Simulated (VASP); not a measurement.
A run of VASP 6.6.1:

File INCAR:

```
PREC = Accurate ; ENCUT = 750
EDIFF = 1E-6 ; ISMEAR = 0
SIGMA = 0.1 ; LREAL = False
LASPH = True ; NELM = 120
ALGO = Normal ; ISIF = 2
LWAVE = False ; LCHARG = False
GGA = PS ; NBANDS = 12
GGA_COMPAT = False
```

Contents of KPOINTS:

```
Automatic mesh
0
Gamma
  8 8 8
```

Contents of POSCAR:

```
LiF
1.0
    0.0000000000      2.0100000000      2.0100000000
    2.0100000000      0.0000000000      2.0100000000
    2.0100000000      2.0100000000      0.0000000000
Li F
1 1
Direct
    0.0000000000      0.0000000000      0.0000000000
    0.5000000000      0.5000000000      0.5000000000
```

Potentials or basis: VASP PAW PBE potentials, release 64 (Li_sv, F).

The run is started by

```sh
$ cat potpaw_PBE.64/Li_sv/POTCAR potpaw_PBE.64/F/POTCAR > POTCAR
$ mpirun -np 1 vasp_std > vasp.out
```

Hardware: 1 thread of AMD EPYC 7R13 Processor (Zen 3), on a shared host.

Task: How long does it take, and how much memory?

Result: Wall time 7.7 s on 1 thread of AMD EPYC 7R13 Processor (Zen 3) (shared host), peak memory 0.12 GiB. Counts: scf iterations 11, k points 29.
